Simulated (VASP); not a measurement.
# C6H6 in VASP: single point with PBE

Aim: the single point of C6H6 with PBE.

Program: VASP 6.6.1. These are calculated values, not measurements. Logs are shortened: lines on timing, memory, paths and dates and some standing lists are left out, and cuts for length are marked.

### Step 1. The cell of the first run

The cell holds a molecule in a box, 12 atoms: a = 15.923 Å, b = 15.481 Å, c = 15.000 Å, α = 90.00°, β = 90.00°, γ = 90.00°.

### Step 2. Single point, PBE

INCAR reads:

```
ALGO     = Normal         # electronic algorithm
EDIFF    = 1E-6           # SCF threshold, eV
ENCUT    = 520            # plane-wave cutoff, eV
GGA      = PE             # functional
GGA_COMPAT= False        
ISIF     = 2              # what is computed and relaxed
ISMEAR   = 0              # smearing method
ISYM     = 0            
LASPH    = True           # aspherical terms in the spheres
LCHARG   = False          # write CHGCAR
LREAL    = False          # projectors in reciprocal space
LWAVE    = False          # write WAVECAR
NBANDS   = 27             # bands
NELM     = 120            # most SCF steps
NELMDL   = -8           
PREC     = Accurate       # precision mode
SIGMA    = 0.005          # smearing width, eV
```

KPOINTS reads:

```
k-points
0
Gamma
  1 1 1
```

POSCAR reads:

```
HC
1.0
   15.9232649737      0.0000000000      0.0000000000
    0.0000000000     15.4812822559      0.0000000000
    0.0000000000      0.0000000000     15.0000000000
C H
6 6
Direct
    0.4497889685      0.5744813196      0.5018324675
    0.4125241901      0.4930094408      0.4957926098
    0.4626053702      0.4189588806      0.4937139010
    0.5499517828      0.4263788422      0.4976782048
    0.5872154602      0.5078504900      0.5037248650
    0.5371349113      0.5819016842      0.5057986959
    0.4106863192      0.6322969211      0.5034517168
    0.3443281080      0.4872160401      0.4926957554
    0.4335100351      0.3553497881      0.4889947949
    0.5890546213      0.3685631783      0.4960521499
    0.6554119285      0.5136450703      0.5068228254
    0.5662317312      0.6455114426      0.5105114309
```

Potentials or basis: VASP PAW PBE potentials, release 64 (C, H).

Launch:

```sh
$ cat potpaw_PBE.64/C/POTCAR potpaw_PBE.64/H/POTCAR > POTCAR
$ mpirun -np 1 vasp_gam > vasp.out
```

OUTCAR:

```text
EDIFF = 1E-6
   ENCUT = 520
   GGA = PE
   ISIF = 2
   ISMEAR = 0
   ISYM = 0
   LASPH = True
   LREAL = False
   NELM = 120
   NELMDL = -8
   PREC = Accurate

 ion  position               nearest neighbor table
   1  0.450  0.574  0.502-   7 1.09   6 1.40   2 1.40
   2  0.413  0.493  0.496-   8 1.09   3 1.40   1 1.40
   3  0.463  0.419  0.494-   9 1.09   2 1.40   4 1.40
   4  0.550  0.426  0.498-  10 1.09   5 1.40   3 1.40
   5  0.587  0.508  0.504-  11 1.09   6 1.40   4 1.40
   6  0.537  0.582  0.506-  12 1.09   5 1.40   1 1.40
   7  0.411  0.632  0.503-   1 1.09
   8  0.344  0.487  0.493-   2 1.09
   9  0.434  0.355  0.489-   3 1.09
  10  0.589  0.369  0.496-   4 1.09
  11  0.655  0.514  0.507-   5 1.09
  12  0.566  0.646  0.511-   6 1.09

IMPORTANT INFORMATION: All symmetrisations will be switched off!
NOSYMM: (Re-)initialisation of all symmetry stuff for point group C_1.

----------------------------------------------------------------------------------------

                                     Primitive cell

  volume of cell :    3697.6884

  direct lattice vectors                    reciprocal lattice vectors
    15.923264974  0.000000000  0.000000000     0.062801191  0.000000000  0.000000000
     0.000000000 15.481282256  0.000000000     0.000000000  0.064594133  0.000000000
     0.000000000  0.000000000 15.000000000     0.000000000  0.000000000  0.066666667

  length of vectors
    15.923264974 15.481282256 15.000000000     0.062801191  0.064594133  0.066666667

  position of ions in fractional coordinates (direct lattice)
     0.449788969  0.574481320  0.501832468
     0.412524190  0.493009441  0.495792610
     0.462605370  0.418958881  0.493713901
     0.549951783  0.426378842  0.497678205
     0.587215460  0.507850490  0.503724865
     0.537134911  0.581901684  0.505798696
     0.410686319  0.632296921  0.503451717
     0.344328108  0.487216040  0.492695755
     0.433510035  0.355349788  0.488994795
     0.589054621  0.368563178  0.496052150
     0.655411929  0.513645070  0.506822825
     0.566231731  0.645511443  0.510511431

  ion indices of the primitive-cell ions
   primitive index   ion index
                 1           1
                 2           2
                 3           3
                 4           4
                 5           5
                 6           6
                 7           7
                 8           8
                 9           9
                10          10
                11          11
                12          12

----------------------------------------------------------------------------------------

 KPOINTS: k-points

Automatic generation of k-mesh.
 Grid dimensions read from file:
 generate k-points for:    1    1    1

 Generating k-lattice:

  Cartesian coordinates                     Fractional coordinates (reciprocal lattice)
     0.062801191  0.000000000  0.000000000     1.000000000  0.000000000  0.000000000
     0.000000000  0.064594133  0.000000000     0.000000000  1.000000000  0.000000000
     0.000000000  0.000000000  0.066666667     0.000000000  0.000000000  1.000000000

  Length of vectors
     0.062801191  0.064594133  0.066666667

  Shift w.r.t. Gamma in fractional coordinates (k-lattice)
     0.000000000  0.000000000  0.000000000

 Subroutine IBZKPT returns following result:
 ===========================================

 Found      1 irreducible k-points:

 Following reciprocal coordinates:
            Coordinates               Weight
  0.000000  0.000000  0.000000      1.000000
   k-points           NKPTS =      1   k-points in BZ     NKDIM =      1   number of bands    NBANDS=     27
   number of dos      NEDOS =    301   number of ions     NIONS =     12
   total plane-waves  NPLWV = ******
   dimension x,y,z NGX =   120 NGY =  120 NGZ =  112
   dimension x,y,z NGXF=   240 NGYF=  240 NGZF=  224
   ions per type =               6   6
   NGX,Y,Z   is equivalent  to a cutoff of  12.53, 12.89, 12.41 a.u.
   NGXF,Y,Z  is equivalent  to a cutoff of  25.06, 25.77, 24.83 a.u.
 SYSTEM =  unknown system
   PREC   = accura    normal or accurate (medium, high low for compatibility)
   ISTART =      0    job   : 0-new  1-cont  2-samecut
   ICHARG =      2    charge: 1-file 2-atom 10-const
   ISPIN  =      1    spin polarized calculation?
   LNONCOLLINEAR =      F non collinear calculations
   LSORBIT =      F    spin-orbit coupling
   LASPH  =      T    aspherical Exc in radial PAW
   ENCUT  =  520.0 eV  38.22 Ry    6.18 a.u.  29.61 28.78 27.89*2*pi/ulx,y,z
   NELM   =    120;   NELMIN=  2; NELMDL= -8     # of ELM steps
   EDIFF  = 0.1E-05   stopping-criterion for ELM
   LREAL  =      F    real-space projection
   EDIFFG = 0.1E-04   stopping-criterion for IOM
   NSW    =      0    number of steps for IOM
   IBRION =     -1    ionic relax: 0-MD 1-quasi-New 2-CG
   NFREE  =      0    steps in history (QN), initial steepest desc. (CG)
   ISIF   =      2    stress and relaxation
   ISYM   =      0    0-nonsym 1-usesym 2-fastsym
   POTIM  = 0.5000    time-step for ionic-motion
   TEBEG  =    0.0;   TEEND  =   0.0 temperature during run
   PSTRESS=    0.0 pullay stress
   NELECT =      30.0000    total number of electrons
   NUPDOWN=      -1.0000    fix difference up-down
   EMIN   =  10.00;   EMAX   =-10.00  energy-range for DOS
   EFERMI =   0.00;   METHOD = LEGACY
   ISMEAR =     0;   SIGMA  =   0.01  broadening in eV -4-tet -1-fermi 0-gaus
   EFERMI_NEDOS =   21; number of points for ismear=-14 and -15
   IALGO  =     38    algorithm
   IMIX   =      4    mixing-type and parameters
     AMIX     =   0.40;   BMIX     =  1.00
     AMIX_MAG =   1.60;   BMIX_MAG =  1.00
  volume/ion in A,a.u.               =     308.14      2079.44
  Fermi-wavevector in a.u.,A,eV,Ry     =   0.328957  0.621638  1.472319  0.108212
  Thomas-Fermi vector in A             =   1.222991
   LORBIT       =      0    0 simple, 1 ext, 2 COOP (PROOUT), +10 PAW based schemes
   GGA     = PE    functional components
   LHFCALC =     F    Hartree Fock is set to
   AEXX    =    0.0000 exact exchange contribution
   IVDW    =     0    specifies the selected vdW correction
   LEPSILON=     F    determine dielectric tensor
   LRPA    =     F    only Hartree local field effects (RPA)
 non-spin polarized calculation
 Gauss-broadening in eV      SIGMA  =   0.01
  energy-cutoff  :      520.00
  volume of cell :     3697.69
 maximum number of plane-waves:     49805
 NGX is ok and might be reduce to   120
   NGX = 59   NGY = 57   NGZ = 55

 number of electron      30.0000001 magnetization

 Free energy of the ion-electron system (eV)
  ---------------------------------------------------
  ext. energy  EPLUGINS =         0.00000000
  ---------------------------------------------------
  free energy    TOTEN  =       -76.01892611 eV

  energy without entropy =      -76.01892611  energy(sigma->0) =      -76.01892611

 E-fermi :  -6.1411     XC(G=0):  -0.4653

 val. band max:       -6.1957379548   @ k =   0.0000   0.0000   0.0000
 cond. band min:      -1.0944962790   @ k =   0.0000   0.0000   0.0000
 fundamental gap:      5.1012416757
 Fermi energy:        -6.1411417593

 k-point     1 :       0.0000    0.0000    0.0000
  band No.  band energies     occupation
      1     -21.0610      2.00000
      2     -18.2760      2.00000
      3     -18.2759      2.00000
      4     -14.6587      2.00000
      5     -14.6586      2.00000
      6     -12.7209      2.00000
[... 19 lines left out ...]
     26       0.9581      0.00000
     27       0.9799      0.00000

------------------------ aborting loop because EDIFF is reached ----------------------------------------

  FORCE on cell =-STRESS in cart. coord.  units (eV):
  Direction    XX          YY          ZZ          XY          YZ          ZX
  --------------------------------------------------------------------------------------
  -------------------------------------------------------------------------------------
  Total        0.1304320      0.1296211     -0.1168658     -0.0003782      0.0134514      0.0094908
  in kB        0.0565151      0.0561638     -0.0506370     -0.0001639      0.0058284      0.0041123
  external PRESSURE =       0.0206806 kB  Pullay stress =       0.0000000 kB

 VOLUME and BASIS-vectors are now :
 -----------------------------------------------------------------------------
  energy-cutoff  :      520.00
  volume of cell :     3697.69
      direct lattice vectors                 reciprocal lattice vectors
    15.923264974  0.000000000  0.000000000     0.062801191  0.000000000  0.000000000
     0.000000000 15.481282256  0.000000000     0.000000000  0.064594133  0.000000000
     0.000000000  0.000000000 15.000000000     0.000000000  0.000000000  0.066666667

 POSITION                                       TOTAL-FORCE (eV/Angst)
 -----------------------------------------------------------------------------------
      7.16211      8.89371      7.52749        -0.019182      0.027263      0.000769
      6.56873      7.63242      7.43689        -0.032964     -0.002343     -0.001540
      7.36619      6.48602      7.40571        -0.013825     -0.030281     -0.002179
      8.75703      6.60089      7.46517         0.018896     -0.027245     -0.000536
      9.35039      7.86218      7.55587         0.033543      0.002622      0.001092
      8.55294      9.00858      7.58698         0.014062      0.030310      0.002125
      6.53947      9.78877      7.55178        -0.009396      0.013666      0.000265
      5.48283      7.54273      7.39044        -0.016837     -0.001427     -0.000655
      6.90290      5.50127      7.33492        -0.007114     -0.015284     -0.001204
      9.37967      5.70583      7.44078         0.009352     -0.013528     -0.000173
     10.43630      7.95188      7.60234         0.016648      0.001382      0.000669
      9.01626      9.99334      7.65767         0.006818      0.014865      0.001368
 -----------------------------------------------------------------------------------
    total drift:                                0.000075     -0.000242      0.000103

  FREE ENERGIE OF THE ION-ELECTRON SYSTEM (eV)
  ---------------------------------------------------
  free  energy   TOTEN  =       -76.0189261090 eV

  energy  without entropy=      -76.0189261090  energy(sigma->0) =      -76.01892611
```

Wall time 6.4 min (1 thread of Intel Xeon 8481C, shared host); peak memory 2.2 GiB.

What came out:

- Free energy: -76.0189 eV
- Largest force: 0.034 eV/Å
- Gap between the frontier levels: 5.10 eV

Forces in eV/Å, atoms in the order of the input:
```
C   -0.019  0.027  0.001
C   -0.033 -0.002 -0.002
C   -0.014 -0.030 -0.002
C    0.019 -0.027 -0.001
C    0.034  0.003  0.001
C    0.014  0.030  0.002
H   -0.009  0.014  0.000
H   -0.017 -0.001 -0.001
H   -0.007 -0.015 -0.001
H    0.009 -0.014  0.000
H    0.017  0.001  0.001
H    0.007  0.015  0.001
```
